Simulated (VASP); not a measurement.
# HfMg3 (P-1) in VASP: single point with revPBE

Aim: the single point of HfMg3 with revPBE.

Everything below comes from runs of VASP 6.6.1. Logs are shortened: lines on timing, memory, paths and dates and some standing lists are left out, and cuts for length are marked.

**1. The cell of the first run**

The typed cell holds 4 atoms: a = 5.766 Å, b = 5.682 Å, c = 5.805 Å, α = 136.16°, β = 131.52°, γ = 67.42°.

**2. Single point, revPBE, collinear spin**

INCAR

```
SYSTEM = HfMg3
  PREC = Accurate
  ENCUT = 600
  EDIFF = 1E-6
  ISMEAR = 0
  SIGMA = 0.1
  LREAL = .False.
  LASPH = .True.
  NELM = 200
  ALGO = Normal
  ISIF = 2
  LWAVE = .False.
  LCHARG = .False.
  ISPIN = 2
  MAGMOM = 0.14 0.15 0.15 0.85
  LORBIT = 11
  NUPDOWN = 2.0
  LMAXMIX = 4
  GGA = RE
  NBANDS = 20
  GGA_COMPAT = .False.
```

KPOINTS

```
regular mesh
0
Gamma
  2 2 2
  0 0 0
```

POSCAR

```
HfMg3
1.0
   -2.1902943409      2.3510285837      4.7881723378
    2.0663501127     -2.3666419600      4.7343923704
    2.2229874646      2.3993350837     -4.7959234710
Mg Hf
3 1
Direct
    0.5000000000      0.5000000000      0.0000000000
    0.2500000000      0.7500000000      0.5000000000
    0.7500000000      0.2500000000      0.5000000000
    0.0000000000      0.0000000000      0.0000000000
```

Potentials or basis: VASP PAW PBE potentials, release 64 (Mg, Hf_pv).

The run is started by

```console
$ cat potpaw_PBE.64/Mg/POTCAR potpaw_PBE.64/Hf_pv/POTCAR > POTCAR
$ mpirun -np 1 vasp_std > vasp.out
```

OUTCAR:

```text
SYSTEM = HfMg3
   PREC = Accurate
   ENCUT = 600
   EDIFF = 1E-6
   ISMEAR = 0
   LREAL = .False.
   LASPH = .True.
   NELM = 200
   ISIF = 2
   ISPIN = 2
   LORBIT = 11
   NUPDOWN = 2.0
   GGA = RE

 ion  position               nearest neighbor table
   1  0.500  0.500  0.000-   3 3.16   2 3.16   4 3.18   4 3.18   4 3.22   4 3.22   2 3.25   3 3.25
                             3 3.36   2 3.36   3 3.37   2 3.37
   2  0.250  0.750  0.500-   1 3.16   4 3.16   3 3.18   3 3.18   3 3.22   3 3.22   4 3.25   1 3.25
                             1 3.36   4 3.36   4 3.37   1 3.37
   3  0.750  0.250  0.500-   4 3.16   1 3.16   2 3.18   2 3.18   2 3.22   2 3.22   1 3.25   4 3.25
                             4 3.36   1 3.36   4 3.37   1 3.37
   4  0.000  0.000  0.000-   2 3.16   3 3.16   1 3.18   1 3.18   1 3.22   1 3.22   3 3.25   2 3.25
                             2 3.36   3 3.36   3 3.37   2 3.37

  LATTYP: Found a triclinic cell.
 ALAT       =     5.6946684778
 B/A-ratio  =     0.8341982521
 C/A-ratio  =     0.7533192644
 COS(alpha) =     0.0145253148
 COS(beta)  =     0.3598343320
 COS(gamma) =     0.4197602740

  Lattice vectors:

 A1 = (  -2.0990432364,  -2.3837217074,  -4.7266412372)
 A2 = (  -0.0326931237,  -4.7503636674,   0.0077511332)
 A3 = (  -4.2893375773,  -0.0326931237,   0.0615311006)

Analysis of symmetry for initial positions (statically):
=====================================================================
 Subroutine PRICEL returns:
 Original cell was already a primitive cell.

 Routine SETGRP: Setting up the symmetry group for a
 triclinic supercell.

 Subroutine GETGRP returns: Found  2 space group operations
 (whereof  2 operations were pure point group operations)
 out of a pool of  2 trial point group operations.

The static configuration has the point symmetry S_2 .

Analysis of symmetry for dynamics (positions and initial velocities):
=====================================================================
 Subroutine PRICEL returns:
 Original cell was already a primitive cell.

 Routine SETGRP: Setting up the symmetry group for a
 triclinic supercell.

 Subroutine GETGRP returns: Found  2 space group operations
 (whereof  2 operations were pure point group operations)
 out of a pool of  2 trial point group operations.

The dynamic configuration has the point symmetry S_2 .

Analysis of structural, dynamic, and magnetic symmetry:
=====================================================================
 Subroutine PRICEL returns:
 Original cell was already a primitive cell.

 Routine SETGRP: Setting up the symmetry group for a
 triclinic supercell.

 Subroutine GETGRP returns: Found  2 space group operations
 (whereof  2 operations were pure point group operations)
 out of a pool of  2 trial point group operations.

The overall configuration has the point symmetry S_2 .

 Subroutine INISYM returns: Found  2 space group operations
 (whereof  2 operations are pure point group operations),
 and found     1 'primitive' translations

----------------------------------------------------------------------------------------

                                     Primitive cell

  volume of cell :      96.9920

  direct lattice vectors                    reciprocal lattice vectors
    -2.190294341  2.351028584  4.788172338    -0.000094441  0.210682761  0.105357936
     2.066350113 -2.366641960  4.734392370     0.234697422 -0.001438912  0.108066152
     2.222987465  2.399335084 -4.795923471     0.231591995  0.208921805  0.003356918

  length of vectors
     5.766395671  5.682012678  5.805115335     0.235557910  0.258385842  0.311920570

  position of ions in fractional coordinates (direct lattice)
     0.500000000  0.500000000  0.000000000
     0.250000000  0.750000000  0.500000000
     0.750000000  0.250000000  0.500000000
     0.000000000  0.000000000  0.000000000

  ion indices of the primitive-cell ions
   primitive index   ion index
                 1           1
                 2           2
                 3           3
                 4           4

----------------------------------------------------------------------------------------

 KPOINTS: regular mesh

Automatic generation of k-mesh.
 Grid dimensions read from file:
 generate k-points for:    2    2    2

 Generating k-lattice:

  Cartesian coordinates                     Fractional coordinates (reciprocal lattice)
    -0.000047220  0.105341380  0.052678968     0.500000000 -0.000000000  0.000000000
     0.117348711 -0.000719456  0.054033076     0.000000000  0.500000000  0.000000000
     0.115795998  0.104460903  0.001678459     0.000000000  0.000000000  0.500000000

  Length of vectors
     0.117778955  0.129192921  0.155960285

  Shift w.r.t. Gamma in fractional coordinates (k-lattice)
     0.000000000  0.000000000  0.000000000

 Subroutine IBZKPT returns following result:
 ===========================================

 Found      8 irreducible k-points:

 Following reciprocal coordinates:
            Coordinates               Weight
  0.000000  0.000000  0.000000      1.000000
  0.500000  0.000000  0.000000      1.000000
  0.000000  0.500000 -0.000000      1.000000
  0.500000  0.500000 -0.000000      1.000000
  0.000000  0.000000  0.500000      1.000000
  0.500000  0.000000  0.500000      1.000000
  0.000000  0.500000  0.500000      1.000000
  0.500000  0.500000  0.500000      1.000000
   k-points           NKPTS =      8   k-points in BZ     NKDIM =      8   number of bands    NBANDS=     20
   number of dos      NEDOS =    301   number of ions     NIONS =      4
   total plane-waves  NPLWV = 110592
   dimension x,y,z NGX =    48 NGY =   48 NGZ =   48
   dimension x,y,z NGXF=    96 NGYF=   96 NGZF=   96
   ions per type =               3   1
   NGX,Y,Z   is equivalent  to a cutoff of  13.84, 14.04, 13.75 a.u.
   NGXF,Y,Z  is equivalent  to a cutoff of  27.68, 28.09, 27.49 a.u.
 SYSTEM =  HfMg3
   PREC   = accura    normal or accurate (medium, high low for compatibility)
   ISTART =      0    job   : 0-new  1-cont  2-samecut
   ICHARG =      2    charge: 1-file 2-atom 10-const
   ISPIN  =      2    spin polarized calculation?
   LNONCOLLINEAR =      F non collinear calculations
   LSORBIT =      F    spin-orbit coupling
   LASPH  =      T    aspherical Exc in radial PAW
   ENCUT  =  600.0 eV  44.10 Ry    6.64 a.u.  11.52 11.35 11.59*2*pi/ulx,y,z
   NELM   =    200;   NELMIN=  2; NELMDL= -5     # of ELM steps
   EDIFF  = 0.1E-05   stopping-criterion for ELM
   LREAL  =      F    real-space projection
   EDIFFG = 0.1E-04   stopping-criterion for IOM
   NSW    =      0    number of steps for IOM
   IBRION =     -1    ionic relax: 0-MD 1-quasi-New 2-CG
   NFREE  =      0    steps in history (QN), initial steepest desc. (CG)
   ISIF   =      2    stress and relaxation
   ISYM   =      2    0-nonsym 1-usesym 2-fastsym
   POTIM  = 0.5000    time-step for ionic-motion
   TEBEG  =    0.0;   TEEND  =   0.0 temperature during run
   PSTRESS=    0.0 pullay stress
   NELECT =      16.0000    total number of electrons
   NUPDOWN=       2.0000    fix difference up-down
   EMIN   =  10.00;   EMAX   =-10.00  energy-range for DOS
   EFERMI =   0.00;   METHOD = LEGACY
   ISMEAR =     0;   SIGMA  =   0.10  broadening in eV -4-tet -1-fermi 0-gaus
   EFERMI_NEDOS =   21; number of points for ismear=-14 and -15
   IALGO  =     38    algorithm
   IMIX   =      4    mixing-type and parameters
     AMIX     =   0.40;   BMIX     =  1.00
     AMIX_MAG =   1.60;   BMIX_MAG =  1.00
  volume/ion in A,a.u.               =      24.25       163.63
  Fermi-wavevector in a.u.,A,eV,Ry     =   0.897848  1.696687 10.968077  0.806131
  Thomas-Fermi vector in A             =   2.020483
   LORBIT       =     11    0 simple, 1 ext, 2 COOP (PROOUT), +10 PAW based schemes
   GGA     = RE    functional components
   LHFCALC =     F    Hartree Fock is set to
   AEXX    =    0.0000 exact exchange contribution
   IVDW    =     0    specifies the selected vdW correction
   LEPSILON=     F    determine dielectric tensor
   LRPA    =     F    only Hartree local field effects (RPA)
 spin polarized calculation
 Gauss-broadening in eV      SIGMA  =   0.10
  energy-cutoff  :      600.00
  volume of cell :       96.99
 maximum number of plane-waves:      3255
 NGX is ok and might be reduce to    48
   NGX = 23   NGY = 23   NGZ = 23

 number of electron      16.0000000 magnetization       1.9999929

 Free energy of the ion-electron system (eV)
  ---------------------------------------------------
  ext. energy  EPLUGINS =         0.00000000
  ---------------------------------------------------
  free energy    TOTEN  =       -12.58882676 eV

  energy without entropy =      -12.57647627  energy(sigma->0) =      -12.58265152

 E-fermi :   2.3233     XC(G=0):  -8.9222

 val. band max:        2.6726883003   @ k =   0.5000   0.0000   0.0000
 cond. band min:       2.4341324158   @ k =   0.0000   0.5000  -0.0000
 fundamental gap:     -0.2385558846
 Fermi energy:         2.6757082137

 spin component 1

 k-point     1 :       0.0000    0.0000    0.0000
  band No.  band energies     occupation
      1     -29.0147      1.00000
      2     -28.9893      1.00000
      3     -28.9595      1.00000
      4      -4.1009      1.00000
      5       1.3773      1.00000
      6       1.7994      1.00000
[... 12 lines left out ...]
     19      10.3023      0.00000
     20      10.4993      0.00000

 k-point     2 :       0.5000    0.0000    0.0000
  band No.  band energies     occupation
      1     -29.0188      1.00000
      2     -28.9893      1.00000
      3     -28.9593      1.00000
      4      -2.1370      1.00000
      5      -1.6368      1.00000
      6       0.4683      1.00000
[... 12 lines left out ...]
     19       9.8909      0.00000
     20      10.6428      0.00000
[... 96 lines left out ...]
      2     -28.9893      1.00000
      3     -28.9593      1.00000
      4      -2.1471      1.00000
      5      -1.6478      1.00000
      6       0.4870      1.00000
[... 12 lines left out ...]
     19       9.9341      0.00000
     20      10.6067      0.00000

 k-point     8 :       0.5000    0.5000    0.5000
  band No.  band energies     occupation
      1     -29.0148      1.00000
      2     -28.9901      1.00000
      3     -28.9595      1.00000
      4      -2.5162      1.00000
      5      -2.0994      1.00000
      6       1.3381      1.00000
[... 12 lines left out ...]
     19      10.3498      0.00000
     20      10.5289      0.00000
 Fermi energy:         2.3233057815

 spin component 2

 k-point     1 :       0.0000    0.0000    0.0000
  band No.  band energies     occupation
      1     -28.6241      1.00000
      2     -28.5457      1.00000
      3     -28.4832      1.00000
      4      -3.6076      1.00000
      5       1.9149      1.00000
      6       2.1631      0.98825
[... 12 lines left out ...]
     19      10.8146      0.00000
     20      10.8186      0.00000

 k-point     2 :       0.5000    0.0000    0.0000
  band No.  band energies     occupation
      1     -28.6282      1.00000
      2     -28.5456      1.00000
      3     -28.4833      1.00000
      4      -1.5539      1.00000
      5      -1.2661      1.00000
      6       0.9951      1.00000
[... 12 lines left out ...]
     19      10.4581      0.00000
     20      11.0491      0.00000
[... 97 lines left out ...]
      3     -28.4833      1.00000
      4      -1.5617      1.00000
      5      -1.2781      1.00000
      6       1.0061      1.00000
[... 12 lines left out ...]
     19      10.4964      0.00000
     20      11.0142      0.00000

 k-point     8 :       0.5000    0.5000    0.5000
  band No.  band energies     occupation
      1     -28.6242      1.00000
      2     -28.5458      1.00000
      3     -28.4839      1.00000
      4      -2.0011      1.00000
      5      -1.6962      1.00000
      6       1.6982      1.00000
[... 12 lines left out ...]
     19      10.6833      0.00000
     20      10.9886      0.00000

------------------------ aborting loop because EDIFF is reached ----------------------------------------

  FORCE on cell =-STRESS in cart. coord.  units (eV):
  Direction    XX          YY          ZZ          XY          YZ          ZX
  --------------------------------------------------------------------------------------
  -------------------------------------------------------------------------------------
  Total       -2.9560052     -2.6062070      1.8545488     -0.5037697      0.0777883      0.9264689
  in kB      -48.8292057    -43.0510132     30.6346359     -8.3215931      1.2849574     15.3040129
  external PRESSURE =     -20.4151943 kB  Pullay stress =       0.0000000 kB

 VOLUME and BASIS-vectors are now :
 -----------------------------------------------------------------------------
  energy-cutoff  :      600.00
  volume of cell :       96.99
      direct lattice vectors                 reciprocal lattice vectors
    -2.190294341  2.351028584  4.788172338    -0.000094441  0.210682761  0.105357936
     2.066350113 -2.366641960  4.734392370     0.234697422 -0.001438912  0.108066152
     2.222987465  2.399335084 -4.795923471     0.231591995  0.208921805  0.003356918

 POSITION                                       TOTAL-FORCE (eV/Angst)
 -----------------------------------------------------------------------------------
     -0.06197     -0.00781      4.76128         0.000000     -0.000000      0.000000
      2.11368      0.01244      2.34988         0.024253     -0.000807      0.104888
     -0.01464      2.37128      2.37677        -0.024253      0.000807     -0.104888
      0.00000      0.00000      0.00000         0.000000     -0.000000      0.000000
 -----------------------------------------------------------------------------------
    total drift:                                0.000000     -0.000000     -0.000000

  FREE ENERGIE OF THE ION-ELECTRON SYSTEM (eV)
  ---------------------------------------------------
  free  energy   TOTEN  =       -12.5888267601 eV

  energy  without entropy=      -12.5764762741  energy(sigma->0) =      -12.58265152

 total charge

# of ion       s       p       d       tot
------------------------------------------
    1        0.212   0.124   0.014   0.350
    2        0.205   0.126   0.013   0.344
    3        0.205   0.126   0.013   0.344
    4        0.355   6.263   1.335   7.953
--------------------------------------------------
tot          0.978   6.639   1.375   8.991

 magnetization (x)

# of ion       s       p       d       tot
------------------------------------------
    1        0.009   0.025   0.003   0.037
    2       -0.000   0.031   0.004   0.034
    3       -0.000   0.031   0.004   0.034
    4        0.025   0.082   0.691   0.799
--------------------------------------------------
tot          0.034   0.169   0.701   0.903
```

Wall time 68 s (1 thread of Intel Xeon 8481C, shared host); peak memory 0.4 GiB.

Results:

```
Free energy                                           : -12.5888 eV
Pressure                                              : -2.0 GPa
Largest force                                         : 0.108 eV/Å
Net moment                                            : 2.00 μB per cell
Site moments                                          : Mg +0.04, +0.03 (each value once); Hf +0.80 μB
Valence electrons inside the program's atomic spheres : Mg 0.35, 0.34 (each value once); Hf 7.95
```

Forces in eV/Å, atoms in the order of the input:
```
Mg   0.000  0.000  0.000
Mg   0.024 -0.001  0.105
Mg  -0.024  0.001 -0.105
Hf   0.000  0.000  0.000
```

Caveat: the k points lie up to 0.80 Å⁻¹ apart; the PAW data sets were made with another functional, which shifts forces and pressure a little; spin-orbit coupling is left out, which moves the levels of the heavy elements; the total moment is fixed, so each spin has its own Fermi level and the state may be an excited one.
